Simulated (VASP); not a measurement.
C2H4, in a box:

```
C H
1.0
    13.01462    0.00000    0.00000
     0.00000   13.51462    0.00000
     0.00000    0.00000   14.01462
C H
2 4
Cartesian
  7.1098 6.6011 6.7553
  5.9695 7.0523 7.2752
  7.3807 5.5452 6.7975
  7.8204 7.2684 6.2655
  5.6983 8.1082 7.2331
  5.2591 6.3848 7.7650
```

Base run:

```yaml
Program: VASP 6.6.1
Functional: HSE06
Dispersion: D3(BJ)
Potentials_or_basis: VASP PAW PBE potentials, release 64 (C, H)
Cutoff: 520 eV
k_mesh: 1 × 1 × 1
Occupations: gaussian, width 0.005 eV
Spin: no spin polarisation
```

Its results: gap between the frontier levels 7.03 eV; largest force 0.263 eV/Å.

Q: The run is repeated on the same cell with these changes: functional from HSE06 to r2SCAN; dispersion from D3(BJ) to none; cutoff from 520 eV to 580 eV. What comes out?

A: Gap between the frontier levels 6.17 eV; largest force 0.218 eV/Å.

Several settings changed at once.

Caveats: the PAW data sets were made with another functional, which shifts forces and pressure a little.

Wall time of the runs with 6 atoms in the input: HSE06+D3(BJ) single point, 11 min; r2SCAN single point, 12 min. They ran on one MPI rank of Intel Xeon 8481C. Launch command: `mpirun -np 1 vasp_gam > vasp.out`. This isn't a like-for-like benchmark. The hosts were shared with other jobs, which can slow a run.
